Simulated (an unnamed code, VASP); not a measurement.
## One calculation of SiW6, two programs

The input INCAR:

```
SYSTEM = SiW6
ALGO = Normal ; DIPOL = 0.5 0.5 0.316
EDIFF = 1E-6 ; ENCUT = 520
GGA = PE ; IDIPOL = 3
ISIF = 2 ; ISMEAR = 0
IVDW = 12 ; LASPH = .TRUE.
LCHARG = .FALSE. ; LDIPOL = .TRUE.
LREAL = .FALSE. ; LWAVE = .FALSE.
NBANDS = 53 ; NELM = 100
PREC = Accurate ; SIGMA = 0.1
```

File KPOINTS:

```
k-points
0
G
  6 6 1
  0 0 0
```

File POSCAR:

```
SiW6
1.0
    4.4682526324      0.0000000000      0.0000000000
   -2.2341263162      3.8696202902      0.0000000000
    0.0000000000      0.0000000000     21.7259061349
W Si
6 1
Direct
    0.6666666667      0.3333333333      0.1841119986
    0.3333333333      0.6666666667      0.2260931360
    0.0000000000      0.0000000000      0.2680742733
    0.6666666667      0.3333333333      0.3070897866
    0.3333333333      0.6666666667      0.3466976876
    0.0000000000      0.0000000000      0.3832248047
    0.8888888889      0.4444444444      0.4982948038
```

Input for the unnamed code:

```yaml
crystal:
  lattice:
    - [4.4682526324, 0.0, 0.0]
    - [-2.2341263162, 3.8696202902, 0.0]
    - [0.0, 0.0, 21.7259061349]
  atoms:
    - { symbol: W, position: [0.6666666667, 0.3333333333, 0.1841119986] }
    - { symbol: W, position: [0.3333333333, 0.6666666667, 0.226093136] }
    - { symbol: W, position: [0.0, 0.0, 0.2680742733] }
    - { symbol: W, position: [0.6666666667, 0.3333333333, 0.3070897866] }
    - { symbol: W, position: [0.3333333333, 0.6666666667, 0.3466976876] }
    - { symbol: W, position: [0.0, 0.0, 0.3832248047] }
    - { symbol: Si, position: [0.8888888889, 0.4444444444, 0.4982948038] }
basis:
  ecutwfc: 420
kpoints:
  mp_grid: { grid: [6, 6, 1] }
hamiltonian:
  xc: pbe
  pseudopotentials: { kind: paw, paw: { folder: soft_1 } }
  dispersion: d3bj
scf:
  occupations: { method: gaussian, width: 0.1 }
output:
  forces: true
  eigenvalues: true
efield:
  axis: 3
  dipole_correction: true
  ramp_width: 0.04
```

Alike in both runs: task single point; functional PBE; dispersion D3(BJ); k mesh 6 × 6 × 1; occupations gaussian, width 0.1 eV; no spin polarisation.

|  | VASP | unnamed code |
| --- | --- | --- |
| version | VASP 6.6.1 | unnamed code |
| potentials or method | VASP PAW PBE potentials, release 64 (W_sv, Si) | scalar-relativistic, plane waves, PAW |
| plane-wave cutoff (eV) | 520 | 420 |
| valence electrons in the cell | 88 | 88 |

```csv
,VASP,unnamed code,unnamed code less VASP
gap on the k mesh at the Fermi level (eV),none,none,-
rms of the force components (eV/Å),0.878,0.869,-0.0091
```

Atom by atom the forces differ by 0.021 eV/Å (rms over components). A gap of «none» marks a metal or a gap that the smearing closes. The unnamed code's warnings: dispersion switch in reach.

Spin-orbit coupling is off throughout.

How long it took:

|  | unnamed code | VASP |
| --- | --- | --- |
| wall time | 67 s | not given |
| run on | 1 thread | 1 core |
| processor | Arm Neoverse N1 | Intel Xeon 8259CL |
| launch command | `dft run input.yaml --threads 1 --pin off --max-ram 3072MiB --backend cpu --events-out ev --progress --plain --runs-dir out` | `mpirun -np 1 vasp_std > vasp.out` |

Each time is that of a single run on a shared host, so it is rough. A time includes anything else that the run computed. The unnamed code was a development build.
